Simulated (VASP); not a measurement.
Runs of VASP 6.6.1 on HgTe. The structure is that of space group P3_221 (No. 154), or close to it. The cells are those of the table. 

```csv
cell,gap on the mesh (eV),pressure (GPa),largest force (eV/Å)
"a = 4.500, b = 4.500, c = 11.175 Å, angles 90.0, 90.0, 120.0°, 6 atoms",0.47,-2.1,0.04
"a = 4.922, b = 4.922, c = 9.339 Å, angles 90.0, 90.0, 120.0°, 6 atoms",(a),-0.8,0.05
"a = 4.663, b = 4.663, c = 10.408 Å, angles 90.0, 90.0, 120.0°, 6 atoms",0.63,-1.5,0.04
"a = 4.786, b = 4.786, c = 9.881 Å, angles 90.0, 90.0, 120.0°, 6 atoms",0.70,(d),0.05
"a = 4.852, b = 4.852, c = 9.612 Å, angles 90.0, 90.0, 120.0°, 6 atoms",0.67,(b),0.05
"a = 4.552, b = 4.552, c = 10.922 Å, angles 90.0, 90.0, 120.0°, 6 atoms",(c),-1.9,0.02
```

Alike in all rows: task single point; level PBEsol; potentials or basis VASP PAW PBE potentials, release 64 (Hg, Te); no spin polarisation; k mesh 5 × 5 × 2; cutoff (eV) 500; smearing fermi-dirac 0.02 eV.

Q: Estimate the missing entries.

A: (a) 0.64; (b) -0.9; (c) 0.54; (d) -1.1.

Caveats: the PAW data sets were made with another functional, which shifts forces and pressure a little; spin-orbit coupling is left out, which moves the levels of the heavy elements.

A k mesh can miss the band edges, and the runs leave out spin-orbit coupling on Hg, Te.

Cost: 6 timed runs behind this (PBEsol single point; inputs of 6 atoms) needed 60 s to 1.7 min of wall time each (median 75 s), on one MPI rank of Intel Xeon (Emerald Rapids) or Intel Xeon 8481C. Launch command: `mpirun -np 1 vasp_std > vasp.out`. The hosts were shared, so the times are rough.
